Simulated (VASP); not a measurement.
A run of VASP 6.6.1:

The input INCAR:

```
  PREC = Accurate
  ENCUT = 500
  EDIFF = 1E-7
  ISMEAR = -1
  SIGMA = 0.1
  LREAL = F
  LASPH = T
  NELM = 120
  ALGO = Normal
  ISIF = 3
  LWAVE = F
  LCHARG = F
  GGA = PE
  IBRION = 2
  NSW = 80
  EDIFFG = -0.01
  GGA_COMPAT = F
  NELMIN = 4
```

The input KPOINTS:

```
regular mesh
0
Gamma
  14 14 14
```

The input POSCAR:

```
Au
1.0
   -1.6184506165      1.6184506165      1.6184506165
    1.6184506165     -1.6184506165      1.6184506165
    1.6184506165      1.6184506165     -1.6184506165
Au
1
Direct
    0.0000000000      0.0000000000      0.0000000000
```

Potentials or basis: VASP PAW PBE potentials, release 64 (Au).

Launch:

```bash
$ cat potpaw_PBE.64/Au/POTCAR > POTCAR
$ mpirun -np 1 vasp_std > vasp.out
```

Hardware: 1 thread of Intel Xeon 8481C, on a shared host.

Task: Estimate the wall time of this run.

Result: It took 26 s on 1 thread of Intel Xeon 8481C, with other jobs on the host, peak memory 0.15 GiB. Counts: scf iterations 33, k points 104, ion steps 4.
